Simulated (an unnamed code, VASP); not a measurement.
Au in VASP and in the unnamed code

```xyz
4
Lattice="-2.8903 0.0000 0.0000 -1.4451 -2.5031 0.0000 0.0000 0.0000 12.7294" Properties=species:S:1:pos:R:3 pbc="T T T"
Au   -1.4451   -0.8344    1.2162
Au   -1.4451   -0.8344    6.0809
Au   -2.8903   -1.6687    8.5133
Au   -2.8903   -1.6687    3.6485
```

Alike in both runs: task single point; functional r2SCAN; k mesh 23 × 23 × 6; occupations gaussian, width 0.15 eV; no spin polarisation.

|  | VASP | unnamed code |
| --- | --- | --- |
| version | VASP 6.6.1 | unnamed code |
| potentials or method | VASP PAW PBE potentials, release 64 (Au) | scalar-relativistic, plane waves, PAW |
| plane-wave cutoff (eV) | 520 | 500 |
| valence electrons in the cell | 44 | 76 |

|  | VASP | unnamed code | unnamed code less VASP |
| --- | --- | --- | --- |
| gap on the k mesh at the Fermi level (eV) | none | none | - |
| pressure (GPa) | -2.9 | -3.1 | -0.16 |
| traceless stress, the component that is largest in VASP (GPa) | 2.92 | 2.97 | +0.051 |
| rms of the force components (eV/Å) | 0.084 | 0.082 | -0.0020 |

VASP's potentials were made for PBE, not for r2SCAN. Atom by atom the forces differ by 0.005 eV/Å (rms over components). A gap of «none» marks a metal or a gap that the smearing closes. With one functional, cell and mesh, what is left measures potentials, basis and numerics. VASP's potentials hold 44 valence electrons a cell and the unnamed code's 76, so a difference there can come from the potentials and not from the codes.

Neither program's run includes spin-orbit coupling.

Run times:

- unnamed code: 56 s of wall time on 2 threads of an AMD EPYC 7R43 (Zen 3), started by `dft run input.yaml --threads 2 --pin off --max-ram 5120MiB --backend cpu --events-out ev --progress --plain --runs-dir out`.

Each run was timed once on a shared host, so it is rough. A time includes anything else that the run computed. The unnamed code was a development build.
